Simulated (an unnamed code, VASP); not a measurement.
# P in VASP and in the unnamed code

Contents of INCAR:

```
SYSTEM = P
ALGO = Normal ; EDIFF = 1E-7
ENCUT = 520 ; GGA = PE
ISIF = 2 ; ISMEAR = -1
LASPH = .TRUE. ; LCHARG = .FALSE.
LREAL = .FALSE. ; LWAVE = .FALSE.
NBANDS = 12 ; NELM = 80
PREC = Accurate ; SIGMA = 0.1
```

File KPOINTS:

```
k-points
0
G
  18 18 18
  0 0 0
```

File POSCAR:

```
P
1.0
   -2.2990250606      2.2990250606      1.1961724176
    2.2990250606     -2.2990250606      1.1961724176
    2.2990250606      2.2990250606     -1.1961724176
P
2
Direct
   -0.3750000000     -0.1250000000     -0.2500000000
    0.3750000000      0.1250000000      0.2500000000
```

Input for the unnamed code:

```yaml
crystal:
  lattice:
    - [-2.2990250606, 2.2990250606, 1.1961724176]
    - [2.2990250606, -2.2990250606, 1.1961724176]
    - [2.2990250606, 2.2990250606, -1.1961724176]
  atoms:
    - { symbol: P, position: [-0.375, -0.125, -0.25] }
    - { symbol: P, position: [0.375, 0.125, 0.25] }
kpoints:
  mp_grid: { grid: [18, 18, 18] }
scf:
  occupations: { method: fermi_dirac, width: 0.1 }
hamiltonian:
  xc: pbe
  pseudopotentials: { kind: all_electron, lapw: { basis_error: 0.001 } }
output:
  forces: true
  stress: true
  eigenvalues: true
  populations: true
```

Change from the starting cell: volume scaled by 0.84, LAPW.

Alike in both runs: task single point; functional PBE; k mesh 18 × 18 × 18; occupations fermi-dirac, width 0.1 eV; no spin polarisation.

|  | VASP | unnamed code |
| --- | --- | --- |
| version | VASP 6.6.1 | unnamed code |
| potentials or method | VASP PAW PBE potentials, release 64 (P), cutoff 520 eV | all-electron LAPW, scalar-relativistic |

The unnamed code gave:

| Property | Result |
| --- | --- |
| pressure (GPa) | 22.2 |
| traceless stress, the component that is largest in VASP (GPa) | 0.01 |

Question: What did VASP give for the same quantities?

Answer: Pressure (GPa): 21.7; traceless stress, the component that is largest in VASP (GPa): -0.06.

The unnamed code ran all-electron here, and VASP with PAW potentials.

Time and hardware:

- unnamed code: 19 s of wall time on 1 thread of an Intel Xeon 6975P-C (Granite Rapids), started by `dft run input.yaml --threads 1 --pin off --max-ram 2048MiB --backend cpu --events-out ev --progress --plain --runs-dir out`.

Each run was timed once on a host shared with other jobs, which can slow it. A run may also have computed things that aren't shown. The unnamed code was a development build.
